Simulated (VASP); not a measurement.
**SnCl: single point with PBEsol**

The system is SnCl.

```
CELL_PARAMETERS angstrom
3.38944 0.00000 0.00000
-1.69472 2.93534 0.00000
0.00000 0.00000 10.05305
ATOMIC_POSITIONS crystal
Sn 0.33333 0.66667 0.29594
Sn 0.66667 0.33333 0.86199
Cl 0.33333 0.66667 0.04496
Cl 0.66667 0.33333 0.54711
```

This cell differs from its parent crystal: strained and its atoms moved.

```
Program             : VASP 6.6.1
Task                : single point
Functional          : PBEsol
Potentials or basis : VASP PAW PBE potentials, release 64 (Sn_d, Cl)
Cutoff              : 500 eV
k mesh              : 12 × 12 × 4
Occupations         : gaussian, width 0.1 eV
Spin                : no spin polarisation
```

```
Pressure               : 3.1 GPa
Largest force          : 3.191 eV/Å
Band gap on the k mesh : zero (bands 21 and 22 overlap by 2.97 eV)
```

Forces on the atoms (eV/Å):
```
Sn   0.000  0.000  2.683
Sn   0.000  0.000 -3.191
Cl   0.000  0.000  0.941
Cl   0.000  0.000 -0.433
```

Stress tensor (GPa, compression positive):
```
1.52 0.00 0.00
0.00 1.52 0.00
0.00 0.00 6.24
```

Levels at points of the mesh, in eV from the Fermi level:
| k point | band 17 | band 18 | band 19 | band 20 | band 21 | band 22 | band 23 | band 24 | band 25 | band 26 |
| --- | --- | --- | --- | --- | --- | --- | --- | --- | --- | --- |
| (0.00, 0.00, 0.00) | -3.86 | -1.67 | 0.01 | 0.01 | 0.62 | 3.35 | 5.75 | 5.75 | 5.85 | 6.92 |
| (0.50, 0.00, 0.00) | -4.39 | -3.08 | -2.11 | -1.79 | -0.84 | -0.69 | 2.82 | 3.40 | 4.04 | 4.59 |
| (0.00, 0.00, 0.50) | -3.86 | -2.86 | 0.01 | 0.01 | 1.90 | 2.75 | 5.76 | 5.77 | 5.77 | 6.89 |
| (0.50, 0.00, 0.50) | -3.92 | -3.57 | -2.73 | -1.01 | -0.70 | -0.67 | 2.59 | 3.51 | 3.82 | 4.43 |

Wall time 4.8 min on 1 thread of Intel Xeon 8481C, on a shared host, peak memory 0.33 GiB.

Caveat: the cell differs from its parent crystal (strained and its atoms moved); the cell stands under pressure; the PAW data sets were made with another functional, which shifts forces and pressure a little; spin-orbit coupling is left out, which moves the levels of the heavy elements.
